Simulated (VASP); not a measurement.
A run of VASP 6.6.1 is set up as follows.

INCAR

```
SYSTEM = Zr7B8
PREC     = Accurate       ! precision mode
ENCUT    = 420            ! plane-wave cutoff, eV
EDIFF    = 1E-6           ! SCF threshold, eV
ISMEAR   = 0              ! smearing method
SIGMA    = 0.1            ! smearing width, eV
LREAL    = .False.        ! projectors in reciprocal space
LASPH    = .True.         ! aspherical terms in the spheres
NELM     = 120            ! most SCF steps
ALGO     = Normal         ! electronic algorithm
ISIF     = 2              ! what is computed and relaxed
LWAVE    = .False.        ! write WAVECAR
LCHARG   = .False.        ! write CHGCAR
GGA      = PE             ! functional
NBANDS   = 67             ! bands
GGA_COMPAT= .False.
```

Contents of KPOINTS:

```
Automatic mesh
0
Gamma
  3 3 3
  0 0 0
```

The input POSCAR:

```
Zr7B8
1.0
    0.0000000000      4.6910940000      4.6910940000
    4.6910940000      0.0000000000      4.6910940000
    4.6910940000      4.6910940000      0.0000000000
Zr B
7 8
Direct
   -0.1252861273     -0.0404645484      0.0758620484
   -0.0309595161      0.0099509837      0.5262105172
    0.0439531802      0.4140617306     -0.0098683804
    0.0104215563      0.5295550462      0.5001307797
    0.4193491966      0.0356687587      0.6164784803
    0.4772143769      0.5034084800      0.0187684365
    0.5154501274      0.5677590345      0.4669637829
    0.3938726233      0.0432955511      0.1863734771
    0.5371162889      0.1816328984      0.8699817143
    0.2514112913      0.8848505274      0.1609234434
    0.2060845509      0.7453075978      0.7908065794
    0.6980744790      0.2500815375      0.2904139205
    0.7658833952      0.2910197493      0.7309746937
    0.5703688734      0.8526028257     -0.0037603169
    0.7518345401      0.7286691548      0.7747349552
```

Potentials or basis: VASP PAW PBE potentials, release 64 (Zr_sv, B).

The run is started by

```bash
$ cat potpaw_PBE.64/Zr_sv/POTCAR potpaw_PBE.64/B/POTCAR > POTCAR
$ mpirun -np 1 vasp_std > vasp.out
```

Question: Estimate the largest force.

Answer: 0.013 eV/Å.

Question: Estimate the band gap on the k mesh.

Answer: Zero (bands 54 and 55 overlap by 0.63 eV).

Question: Predict the pressure.

Answer: 2.2 GPa.

Stress tensor (GPa, compression positive):
```
 2.84  0.01  0.32
 0.01  2.57 -2.26
 0.32 -2.26  1.18
```

Caveat: the k points lie up to 0.39 Å⁻¹ apart, too coarse for converged energies and pressures of a metal.

Run time: the PBE single point behind this (15 atoms in its input) took 8.4 min on one MPI rank of Intel Xeon 8259CL. The host was shared with other jobs.
